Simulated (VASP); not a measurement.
Runs of VASP 6.6.1 on ScAlN2. The structure is tetragonal, space group P4/mmm (No. 123). Conventional cell: a = 3.045 Å, b = 3.045 Å, c = 4.319 Å, α = 90.00°, β = 90.00°, γ = 90.00°. Within 2.8 Å of Sc (site symmetry 4/mmm) lie 6 N at 2.15 to 2.16 Å. Within 2.8 Å of N (site symmetry 4/mmm) lie 4 Al at 2.15 Å and 2 Sc at 2.16 Å. Within 2.8 Å of N (site symmetry 4/mmm) lie 4 Sc at 2.15 Å and 2 Al at 2.16 Å. Within 2.8 Å of Al (site symmetry 4/mmm) lie 6 N at 2.15 to 2.16 Å. 

```tsv
level	k mesh	cutoff (eV)	gap on the mesh (eV)	pressure (GPa)
r2SCAN	4 × 4 × 4	660	1.10	(c)
PBE	4 × 4 × 2	600	0.59	5.3
PBE	4 × 4 × 4	600	0.64	(a)
PBEsol	4 × 4 × 4	600	(b)	-1.1
```

Alike in all rows: task single point; potentials or basis VASP PAW PBE potentials, release 64 (Sc_sv, N, Al); no spin polarisation; cell as given; smearing gaussian 0.01 eV.

Problem. Fill in the values left out.

Solution. (a) 4.5; (b) 0.54; (c) 1.4.

Caveats: all runs use coarse meshes; semilocal functionals underestimate gaps, and a narrow one can read as zero (at least some runs); the PAW data sets were made with another functional, which shifts forces and pressure a little (at least some runs).

A k mesh can miss the band edges.

Wall times with 4 atoms in the input: PBE single point (2 runs), 12 to 16 s each; PBEsol single point, 16 s; r2SCAN single point, 81 s. They ran on one MPI rank of AMD EPYC 7R43 (Zen 3). Launch command: `mpirun -np 1 vasp_std > vasp.out`. This isn't a like-for-like benchmark. The hosts were shared with other jobs.
